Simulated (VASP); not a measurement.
**Li: single point with r2SCAN**

Li:

```
Li
1.0
     0.00000    2.55829    5.35191
     1.54002    0.00000    5.35191
     1.54002    2.55829    0.00000
Li
2
Direct
  0.87004 0.87004 0.12996
  0.12996 0.12996 0.87004
```

```
Program                : VASP 6.6.1
Task                   : single point
Functional             : r2SCAN
Potentials or basis    : VASP PAW PBE potentials, release 64 (Li_sv)
Cutoff                 : 520 eV
k mesh                 : 22 × 22 × 22
Occupations            : gaussian, width 0.1 eV
Spin                   : no spin polarisation
Dipole correction      : no
Further INCAR settings : ALGO = Normal; EDIFF = 1e-06; NBANDS = 10
```

```json
{
  "Largest force": "0.007 eV/Å",
  "Band gap on the k mesh": "zero (bands 3 and 4 overlap by 5.01 eV)"
}
```

Forces in eV/Å, atoms in the order of the input:
```
Li   0.000  0.000  0.007
Li   0.000  0.000 -0.007
```

Levels at points of the mesh, in eV from the Fermi level:
```csv
k point,band 1,band 2,band 3,band 4,band 5,band 6,band 7
"(0.00, 0.00, 0.00)",-48.24,-48.22,-3.77,-0.45,2.42,14.12,14.74
"(0.50, 0.00, 0.00)",-48.22,-48.21,0.14,1.46,3.34,5.01,7.80
"(0.50, 0.50, 0.00)",-48.23,-48.23,-2.77,-2.64,6.90,7.27,13.73
"(0.50, 0.00, 0.50)",-48.22,-48.21,-0.10,2.96,4.44,4.66,6.82
"(0.00, 0.50, 0.50)",-48.21,-48.21,1.12,1.43,3.57,3.63,9.23
```

It took 110 min on 1 thread of Intel Xeon 8259CL (shared host), peak memory 0.61 GiB.

Caveat: the PAW data sets were made with another functional, which shifts forces and pressure a little.
